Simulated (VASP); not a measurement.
Wanted: the native input for a VASP 6.6.1 run.

```yaml
Task: single point
Functional: PBE
Dispersion: D3(BJ)
Potentials_or_basis: VASP PAW PBE potentials, release 64 (C, O, H)
Cutoff: 520 eV
k_mesh: 1 × 1 × 1
Occupations: fermi-dirac, width 0.02 eV
Spin: no spin polarisation
Dipole_correction: no
Further_INCAR_settings: LREAL = Auto; ALGO = Normal; EDIFF = 1e-06; NBANDS = 70
```

The structure of H2CO lies in POSCAR:

```
H2CO
1.0
    8.7538210000      0.0000000000      0.0000000000
    0.0000000000      8.7538210000      0.0000000000
    0.0000000000      0.0000000000      8.7538210000
C O H
8 8 16
Direct
    0.5494971853      0.7582974338      0.5676721057
    0.3477909818      0.2211262944      0.4427894973
    0.2465437664      0.8645481784      0.8347554742
    0.0923482443      0.6084771439      0.3932911125
    0.6053242350      0.6835072364      0.1849021130
    0.8295006261      0.3127091587      0.1304573169
    0.2066640385      0.4399564487      0.9163769741
    0.8867898944      0.1570399943      0.6160167086
    0.4346330591      0.6940740506      0.5591044185
    0.6648411020      0.8239716119      0.5706422373
    0.3538112100      0.0903262701      0.4773801064
    0.3649834741      0.3492646240      0.4102437096
    0.1325249854      0.8357493259      0.7702465015
    0.3558674549      0.8972082020      0.9014235041
    0.0805248360      0.5524101989      0.5131130737
    0.0958895550      0.6660862725      0.2764735537
    0.6638244031      0.6388638744      0.0930336592
    0.6305817768      0.6018057714      0.2700078057
    0.4851481427      0.6828903630      0.1575312084
    0.6496477367      0.7972061572      0.2165225905
    0.8929814763      0.4030468523      0.1929214682
    0.8903083579      0.2684427749      0.0367610898
    0.7207252696      0.3593859184      0.0966320879
    0.7913115884      0.2126385723      0.1970339581
    0.2230797271      0.4926191660      1.0234730639
    0.2008265876      0.3175641814      0.9121388249
    0.2978013830      0.4749011889      0.8374857105
    0.1033034603      0.4802245785      0.8671184846
    0.8636228682      0.2026543609      0.7293957690
    0.8309514211      0.0484474151      0.5886800747
    1.0103473672      0.1335531078      0.6092882183
    0.8589734700      0.2316816851      0.5155805676
```

The input as run:

INCAR

```
SYSTEM = H2CO
  ALGO = Normal
  EDIFF = 1E-6
  ENCUT = 520
  GGA = PE
  ISIF = 2
  ISMEAR = -1
  IVDW = 12
  LASPH = .True.
  LCHARG = .False.
  LREAL = Auto
  LWAVE = .False.
  NBANDS = 70
  NELM = 100
  PREC = Accurate
  SIGMA = 0.02
```

KPOINTS

```
k-points
0
Gamma
  1 1 1
  0 0 0
```

Potentials or basis: VASP PAW PBE potentials, release 64 (C, O, H).

Command:

```bash
$ cat potpaw_PBE.64/C/POTCAR potpaw_PBE.64/O/POTCAR potpaw_PBE.64/H/POTCAR > POTCAR
$ mpirun -np 1 vasp_gam > vasp.out
```

Results of the run:

```yaml
Pressure: 1.6 GPa
Largest_force: 4.122 eV/Å
Band_gap_on_the_k_mesh: 6.61 eV
Dispersion_energy_per_atom: -0.025 eV
```

Caveat: the k points lie up to 0.72 Å⁻¹ apart.

Wall time 92 s on 1 thread of AMD EPYC 7R13 Processor (Zen 3), on a shared host, peak memory 0.61 GiB.
